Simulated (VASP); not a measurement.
**P: single point with LDA**

P:

```
P
1.0
     3.38302    0.00000    0.00000
     1.69151   -2.51517    1.85894
     1.69151   -2.51517   -1.85894
P
2
Cartesian
  3.3830 -1.2576 0.1982
  3.3830 -3.7727 -0.1982
```

| Property | Result |
| --- | --- |
| Program | VASP 6.6.1 |
| Task | single point |
| Functional | LDA |
| Potentials or basis | VASP PAW LDA potentials, release 64 (P) |
| Cutoff | 520 eV |
| k mesh | 12 × 12 × 12 |
| Occupations | gaussian, width 0.05 eV |
| Spin | no spin polarisation |
| Dipole correction | no |
| Further INCAR settings | ALGO = Normal; EDIFF = 1e-06; NBANDS = 12 |

* Pressure: -2.3 GPa
* Largest force: 0.263 eV/Å
* Band gap on the k mesh: zero (bands 5 and 6 overlap by 1.07 eV)

Forces in eV/Å, atoms in the order of the input:
```
P    0.000  0.000 -0.263
P    0.000  0.000  0.263
```

Stress tensor (GPa, compression positive):
```
-1.57  0.00  0.00
 0.00 -2.95  0.00
 0.00  0.00 -2.45
```

Levels at points of the mesh, in eV from the Fermi level:
| k point | band 2 | band 3 | band 4 | band 5 | band 6 | band 7 | band 8 | band 9 |
| --- | --- | --- | --- | --- | --- | --- | --- | --- |
| (0.00, 0.00, 0.00) | -3.11 | -3.08 | -2.85 | -2.19 | 1.41 | 2.33 | 4.10 | 5.14 |
| (0.50, 0.00, 0.00) | -12.28 | -3.40 | -3.40 | -0.09 | -0.09 | 0.16 | 0.16 | 10.34 |
| (0.00, 0.50, 0.00) | -11.10 | -3.24 | -1.78 | -1.59 | 0.32 | 0.76 | 1.82 | 9.07 |
| (0.50, 0.50, 0.00) | -10.14 | -6.48 | -5.45 | -5.15 | 0.29 | 6.77 | 7.05 | 8.64 |
| (0.00, 0.50, 0.50) | -8.46 | -7.85 | -5.28 | -5.11 | 0.06 | 6.52 | 8.36 | 8.58 |

Wall time 47 s on 1 thread of Intel(R) Xeon(R) Platinum 8488C (Sapphire Rapids) (shared host), peak memory 0.19 GiB.
